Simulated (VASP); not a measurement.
Input of a VASP 6.6.1 run:

File INCAR:

```
PREC = Accurate
ENCUT = 600
EDIFF = 1E-6
ISMEAR = 0
SIGMA = 0.2
LREAL = False
LASPH = True
NELM = 120
ALGO = Normal
ISIF = 2
LWAVE = False
LCHARG = False
GGA = PE
NBANDS = 21
GGA_COMPAT = False
```

The input KPOINTS:

```
regular mesh
0
Gamma
  4 4 4
```

Contents of POSCAR:

```
SiC5
1.0
    3.7952486765      0.0000000000      0.0000000000
   -1.8976243383      3.2867817675      0.0000000000
    0.0000000000      0.0000000000      4.1438338067
Si C
1 5
Direct
    0.0000000000      0.0000000000      0.5000000000
    0.7793473486      0.7793473486      0.0000000000
    0.3333333333      0.6666666667      0.5000000000
    0.0000000000      0.2206526514      0.0000000000
    0.2206526514      0.0000000000      0.0000000000
    0.6666666667      0.3333333333      0.5000000000
```

Potentials or basis: VASP PAW PBE potentials, release 64 (Si, C).

Command:

```bash
$ cat potpaw_PBE.64/Si/POTCAR potpaw_PBE.64/C/POTCAR > POTCAR
$ mpirun -np 1 vasp_std > vasp.out
```

(1) Estimate the pressure.

(2) What does it give for the band gap on the k mesh?

Results:

(1) 0.1 GPa.

(2) zero (bands 12 and 13 overlap by 3.13 eV).

Caveat: the k points lie up to 0.48 Å⁻¹ apart, too coarse for converged energies and pressures of a metal.

Time and hardware: the PBE single point behind this (6 atoms in its input) took 16 s on one MPI rank of Intel Xeon 8481C. The host was shared with other jobs, which can slow a run.
